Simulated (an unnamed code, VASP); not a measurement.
# Al3BP4: VASP beside the unnamed code

```
CELL_PARAMETERS angstrom
5.35861 0.00000 0.00000
0.00000 5.35861 0.00000
0.00000 0.00000 5.35861
ATOMIC_POSITIONS crystal
B 0.00000 0.00000 0.00000
P 0.22680 0.22680 0.22680
P 0.77320 0.77320 0.22680
P 0.77320 0.22680 0.77320
P 0.22680 0.77320 0.77320
Al 0.50000 0.50000 0.00000
Al 0.50000 0.00000 0.50000
Al 0.00000 0.50000 0.50000
```

Alike in both runs: task single point; functional r2SCAN; k mesh 4 × 4 × 4; no spin polarisation.

|  | VASP | unnamed code |
| --- | --- | --- |
| version | VASP 6.6.1 | unnamed code |
| potentials or method | VASP PAW PBE potentials, release 64 (B, P, Al) | plane waves, PAW |
| plane-wave cutoff (eV) | 520 | 500 |
| occupations | gaussian, width 0.01 eV | fixed |
| valence electrons in the cell | 32 | 32 |

The unnamed code gave:

- gap on the k mesh at the Fermi level (eV): 1.21
- pressure (GPa): -5.3
- rms of the force components (eV/Å): 0.030

What did VASP give for the same quantities?

gap on the k mesh at the Fermi level (eV): 1.22; pressure (GPa): -5.6; rms of the force components (eV/Å): 0.036.

VASP's potentials were made for PBE, not for r2SCAN.

Cost of the runs:

- unnamed code: 4.4 s of wall time on 2 threads of an Arm Neoverse V1, started by `dft run input.yaml --threads 2 --pin off --max-ram 3686MiB --backend cpu --events-out ev --progress --plain --runs-dir out`.

Each time is that of a single run on a shared host, so it is rough. A run may also have computed things that aren't shown. The unnamed code was a development build.
